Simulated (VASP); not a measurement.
## Ho2O: relaxation of cell and atoms with PBE

The system is Ho2O.

```
CELL_PARAMETERS angstrom
3.34713 0.00000 0.00000
0.00000 3.34713 0.00000
0.00000 0.00000 5.11468
ATOMIC_POSITIONS crystal
Ho 0.50000 0.50000 0.00000
Ho 0.00000 0.00000 0.50000
O 0.00000 0.00000 0.00000
```

The cell was generated, and may not be a known phase.

```
Program                : VASP 6.6.1
Task                   : relaxation of cell and atoms
Functional             : PBE
Potentials or basis    : VASP PAW PBE potentials, release 64 (Ho_3, O), 4f in core
Cutoff                 : 600 eV
k mesh                 : 10 × 10 × 8
Occupations            : gaussian, width 0.1 eV
Spin                   : no spin polarisation
Dipole correction      : no
Further INCAR settings : ALGO = Normal; EDIFF = 1e-07; IBRION = 2; EDIFFG = -0.01; NSW = 100; ISIF = 3
```

| Quantity | Value |
| --- | --- |
| Relaxed volume | 19.16 Å³/atom |
| Relaxed cell | a = 3.515 Å, b = 3.515 Å, c = 4.652 Å, α = 90.00°, β = 90.00°, γ = 90.00° |
| Space group after relaxing (to 0.1 Å) | P4/mmm (No. 123) |
| Energy gained by relaxing | 18.1 meV/atom |
| Ionic steps | 23 |
| Pressure after relaxing | 0.0 GPa |
| Band gap on the k mesh | zero (bands 12 and 13 overlap by 1.88 eV) |

Stress tensor (GPa, compression positive):
```
-0.07  0.00  0.00
 0.00 -0.07  0.00
 0.00  0.00  0.04
```

The path:
```csv
step,energy change (eV),largest force (eV/Å),pressure (GPa),volume (Å³)
1,0.0000,0.0000,0.66,57.30
2,-0.0023,0.0000,-0.53,57.96
3,-0.0023,0.0000,-0.42,57.89
4,-0.0044,0.0000,-0.38,57.75
5,-0.0119,0.0000,-0.14,57.32
6,-0.0352,0.0000,1.11,56.39
7,0.1038,0.0000,8.36,54.23
8,-0.0380,0.0000,1.47,56.22
9,-0.0357,0.0000,3.24,55.53
10,-0.0405,0.0000,2.10,55.95
11,-0.0405,0.0000,2.34,55.85
12,-0.0408,0.0000,2.36,55.85
13,-0.0415,0.0000,2.48,55.84
14,-0.0413,0.0000,2.73,55.83
15,-0.0417,0.0000,2.58,55.84
16,-0.0426,0.0000,2.45,55.89
17,-0.0450,0.0000,2.18,56.06
18,-0.0490,0.0000,1.65,56.40
19,-0.0536,0.0000,0.56,57.08
20,-0.0542,0.0000,0.04,57.42
21,-0.0542,0.0000,0.03,57.45
22,-0.0542,0.0000,-0.05,57.48
23,-0.0542,0.0000,-0.03,57.47
```

Final structure:
```
Ho O
1.0
     3.51491    0.00000    0.00000
     0.00000    3.51491    0.00000
     0.00000    0.00000    4.65181
Ho O
2 1
Direct
  0.50000 0.50000 0.00000
  0.00000 0.00000 0.50000
  0.00000 0.00000 0.00000
```

Levels at points of the mesh, in eV from the Fermi level:
```
           k point  band 10  band 11  band 12  band 13  band 14  band 15
(0.00, 0.00, 0.00)    -4.55    -4.42    -1.70     1.48     1.48     1.96
(0.50, 0.00, 0.00)    -4.77    -0.99    -0.85     0.41     1.76     2.86
(0.50, 0.50, 0.00)    -4.36    -2.27    -1.45    -1.45     3.54     4.01
(0.00, 0.00, 0.50)    -4.84    -2.77    -0.60     0.08     0.12     2.86
(0.50, 0.00, 0.50)    -5.98    -1.59     0.28     1.05     1.30     3.38
(0.50, 0.50, 0.50)    -5.38    -0.75    -0.05    -0.05     2.26     2.26
```

Wall time 11 min on 1 thread of Intel(R) Xeon(R) 6975P-C (Granite Rapids) (shared host), peak memory 0.26 GiB.

Caveat: spin-orbit coupling is left out, which moves the levels of the heavy elements; the 4f electrons are frozen in the core, so they carry no moment and show no levels; the run has no spin polarisation. Spin polarisation is off, so any magnetic state and its effect on volume and gap are missing.
